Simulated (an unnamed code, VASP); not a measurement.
# Two plane-wave programs on MgO

The input INCAR:

```
  PREC = Accurate
  ENCUT = 840
  EDIFF = 1E-6
  ISMEAR = 0
  SIGMA = 0.02
  LREAL = False
  LASPH = True
  NELM = 120
  ALGO = Normal
  ISIF = 2
  LWAVE = False
  LCHARG = True
  GGA = PE
  LELF = True
  LVHAR = True
  NBANDS = 15
  GGA_COMPAT = False
```

The input KPOINTS:

```
regular mesh
0
Gamma
  10 10 10
```

The input POSCAR:

```
MgO
1.0
    0.0000000000      2.0992477386      2.0992477386
    2.0992477386      0.0000000000      2.0992477386
    2.0992477386      2.0992477386      0.0000000000
Mg O
1 1
Direct
    0.0000000000      0.0000000000      0.0000000000
    0.5000000000      0.5000000000      0.5000000000
```

Input for the unnamed code:

```yaml
crystal:
  lattice:
    - [0.0, 2.0992477386, 2.0992477386]
    - [2.0992477386, 0.0, 2.0992477386]
    - [2.0992477386, 2.0992477386, 0.0]
  atoms:
    - { symbol: Mg, position: [0.0, 0.0, 0.0] }
    - { symbol: O, position: [0.5, 0.5, 0.5] }
basis:
  ecutwfc: 420
kpoints:
  mp_grid: { grid: [10, 10, 10] }
  band_path:
    path:
      - [[0.0, 0.0, 0.0], [0.5, 0.0, 0.5], [0.625, 0.25, 0.625]]
      - [[0.375, 0.375, 0.75], [0.0, 0.0, 0.0], [0.5, 0.5, 0.5], [0.5, 0.25, 0.75], [0.5, 0.0, 0.5]]
    npoints: 10
hamiltonian:
  xc: pbe
  pseudopotentials: { kind: paw, paw: { folder: soft_1 } }
scf:
  occupations: { method: gaussian, width: 0.02 }
  n_extra_bands: 7
output:
  forces: true
  stress: true
  eigenvalues: true
```

Alike in both runs: task single point; functional PBE; k mesh 10 × 10 × 10; occupations gaussian, width 0.02 eV; no spin polarisation.

|  | VASP | unnamed code |
| --- | --- | --- |
| version | VASP 6.6.1 | unnamed code |
| potentials or method | VASP PAW PBE potentials, release 64 (Mg_sv, O) | scalar-relativistic, plane waves, PAW |
| plane-wave cutoff (eV) | 840 | 420 |
| valence electrons in the cell | 16 | 16 |

VASP gave:

| Quantity | Value |
| --- | --- |
| gap on the k mesh at the Fermi level (eV) | 4.83 |
| least direct gap on the mesh (eV) | 4.83 |
| pressure (GPa) | 6.5 |

Problem. Estimate the unnamed code's values.

Solution. gap on the k mesh at the Fermi level (eV): 4.84; least direct gap on the mesh (eV): 4.84; pressure (GPa): 6.4.

Time and hardware:

- unnamed code: 0.25 s of wall time on 4 threads of an AMD EPYC 9R45 (Zen 5), started by `dft run input.yaml --threads 4 --pin off --max-ram 12288MiB --backend cpu --events-out ev --progress --plain --runs-dir out`.

Each time is that of a single run on a host shared with other jobs, which can slow it. A time includes anything else that the run computed. The unnamed code was a development build.
